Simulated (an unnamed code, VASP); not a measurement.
**WC in VASP and in the unnamed code**

```
W C
1.0
     0.00000    2.17269    2.22700
     2.17269    0.00000    2.22700
     2.17269    2.17269    0.00000
W C
1 1
Direct
  0.00000 0.00000 0.00000
  0.50000 0.50000 0.50000
```

Change from the starting cell: strain +0.000 along x and y, +0.025 along z, atoms carried along.

Alike in both runs: task single point; functional PBEsol; k mesh 24 × 24 × 24; occupations gaussian, width 0.15 eV; no spin polarisation.

|  | VASP | unnamed code |
| --- | --- | --- |
| version | VASP 6.6.1 | unnamed code |
| potentials or method | VASP PAW PBE potentials, release 64 (W_sv, C) | scalar-relativistic, plane waves, PAW |
| plane-wave cutoff (eV) | 520 | 420 |
| valence electrons in the cell | 18 | 18 |

The unnamed code gave:

```
gap on the k mesh at the Fermi level (eV)                     : none
pressure (GPa)                                                : -8.6
traceless stress, the component that is largest in VASP (GPa) : -8.59
```

Question: What did VASP give for the same quantities?

Answer: gap on the k mesh at the Fermi level (eV): none; pressure (GPa): -7.6; traceless stress, the component that is largest in VASP (GPa): -8.65.

VASP's potentials were made for PBE, not for PBEsol. A gap of «none» marks a metal or a gap that the smearing closes. With one functional, cell and mesh, what is left measures potentials, basis and numerics.

Neither program's run includes spin-orbit coupling.

Time and hardware:

|  | VASP | unnamed code |
| --- | --- | --- |
| wall time | not given | 8.8 s |
| run on | 1 core | 2 threads |
| processor | Intel Xeon 6975P-C (Granite Rapids) | Arm Neoverse V2 |
| launch command | `mpirun -np 1 vasp_std > vasp.out` | `dft run input.yaml --threads 2 --pin off --max-ram 5120MiB --backend cpu --events-out ev --progress --plain --runs-dir out` |

Each run was timed once on a shared host, so it is rough. A time includes anything else that the run computed. The unnamed code was a development build. These times show the scale of the cost.
